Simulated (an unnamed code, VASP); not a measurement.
One calculation of MoS2, two programs

```
S Mo
1.0
     3.15284    0.00000    0.00000
    -1.57642    2.73044    0.00000
     0.00000    0.00000   24.32000
S Mo
2 1
Direct
  0.66667 0.33333 0.31055
  0.66667 0.33333 0.43737
  0.33333 0.66667 0.37390
```

Alike in both runs: task single point; functional LDA; k mesh 12 × 12 × 1; occupations gaussian, width 0.04 eV; no spin polarisation.

```csv
,VASP,unnamed code
version,VASP 6.6.1,unnamed code
potentials or method,"VASP PAW LDA potentials, release 64 (S, Mo_sv), cutoff 400 eV","scalar-relativistic, plane waves, PAW"
valence electrons in the cell,26,26
```

The unnamed code gave:

- gap on the k mesh at the Fermi level (eV): 1.70
- least direct gap on the mesh (eV): 1.74
- rms of the force components (eV/Å): 0.021

Task: Which values does VASP return?

Result: gap on the k mesh at the Fermi level (eV): 1.71; least direct gap on the mesh (eV): 1.74; rms of the force components (eV/Å): 0.020.

LDA's correlation is that of Perdew and Zunger in VASP and of Perdew and Wang (1992) in the unnamed code. The unnamed code's warnings: xc potential rough in thin density.

Run times:

- unnamed code: 4.3 s of wall time on 2 threads of an Intel Xeon Platinum 8488C (Sapphire Rapids), started by `dft run input.yaml --threads 2 --pin off --max-ram 5120MiB --backend cpu --events-out ev --progress --plain --runs-dir out`.

Each run was timed once on a host shared with other jobs, which can slow it. A time includes anything else that the run computed. The unnamed code was a development build.
